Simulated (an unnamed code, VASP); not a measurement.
**TaN in VASP and in the unnamed code**

```
Ta N
1.0
     5.19600    0.00000    0.00000
    -2.59800    4.49987    0.00000
     0.00000    0.00000    2.91100
Ta N
3 3
Direct
  0.33333 0.66667 0.50000
  0.66667 0.33333 0.50000
  0.00000 0.00000 0.00000
  0.39285 0.00000 0.00000
  0.60715 0.60715 0.00000
  0.00000 0.39285 0.00000
```

Alike in both runs: task relaxation of cell and atoms; functional LDA; k mesh 7 × 7 × 11; occupations fermi-dirac, width 0.1 eV; no spin polarisation.

|  | VASP | unnamed code |
| --- | --- | --- |
| version | VASP 6.6.1 | unnamed code |
| potentials or method | VASP PAW LDA potentials, release 64 (Ta_pv, N), cutoff 600 eV | PAW plane waves |
| valence electrons in the cell | 48 | 54 |

The unnamed code gave:

| Item | Value |
| --- | --- |
| gap on the k mesh at the Fermi level, each at its own relaxed structure (eV) | none |
| relaxed volume (Å³/atom) | 11.00 |
| relaxed cell length with the largest relative difference (Å) | 5.150 |

Question: Which values does VASP return?

Answer: gap on the k mesh at the Fermi level, each at its own relaxed structure (eV): none; relaxed volume (Å³/atom): 11.06; relaxed cell length with the largest relative difference (Å): 5.159.

LDA's correlation is that of Perdew and Zunger in VASP and of Perdew and Wang (1992) in the unnamed code. A gap of «none» marks a metal or a gap that the smearing closes. VASP's potentials hold 48 valence electrons a cell and the unnamed code's 54, so a difference there can come from the potentials and not from the codes.

Neither program's run includes spin-orbit coupling.

Cost of the runs:

|  | VASP | unnamed code |
| --- | --- | --- |
| wall time | not given | 38 s |
| run on | 1 core | 2 threads |
| processor | Intel Xeon Platinum 8488C (Sapphire Rapids) | Intel Xeon Platinum 8375C (Ice Lake) |
| launch command | `mpirun -np 1 vasp_std > vasp.out` | `dft run input.yaml --threads 2 --pin off --max-ram 5632MiB --backend cpu --events-out ev --progress --plain --runs-dir out` |

Each run was timed once on a shared host, so it is rough. The unnamed code's time covers its whole relaxation, of 9 steps. The unnamed code was a development build.
